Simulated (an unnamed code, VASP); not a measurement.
**Two plane-wave programs on LiHF2**

```
Li H F
1.0
     1.49553    0.86344    4.37959
    -1.49553    0.86344    4.37959
     0.00000   -1.72689    4.37959
Li H F
1 1 2
Cartesian
  0.0000 0.0000 0.0000
  0.0000 0.0000 6.5694
  0.0000 0.0000 5.4280
  0.0000 0.0000 7.7108
```

Alike in both runs: functional PBEsol; k mesh 14 × 14 × 14; occupations fermi-dirac, width 0.1 eV; no spin polarisation.

The unnamed code relaxed the structure, and its values are those at the end. VASP's run is a single point on that final structure, the one shown.

|  | VASP | unnamed code |
| --- | --- | --- |
| version | VASP 6.6.1 | unnamed code |
| potentials or method | VASP PAW PBE potentials, release 64 (Li_sv, H, F) | PAW with the unnamed code's default frozen-core files, scalar-relativistic |
| plane-wave cutoff (eV) | 520 | 420 |
| valence electrons in the cell | 18 | 18 |

```csv
,VASP,unnamed code,unnamed code less VASP
gap on the k mesh at the Fermi level (eV),8.09,8.12,+0.024
rms of the force components (eV/Å),0.026,0.000,-0.0255
```

VASP's potentials were made for PBE, not for PBEsol. With one functional, cell and mesh, what is left measures potentials, basis and numerics.

Noted on VASP's run: the cutoff is under 1.25 times that of the potentials, so the pressure is a little rough.

Time and hardware:

- unnamed code: 41 s of wall time on 2 threads of an Intel Xeon Platinum 8175M (Skylake/Cascade Lake), started by `dft run input.yaml --threads 2 --pin off --max-ram 6144MiB --backend cpu --events-out ev --progress --plain --runs-dir out`.

Each run was timed once on a host shared with other jobs, which can slow it. The unnamed code's time covers its whole relaxation, of 10 steps. The unnamed code was a development build.
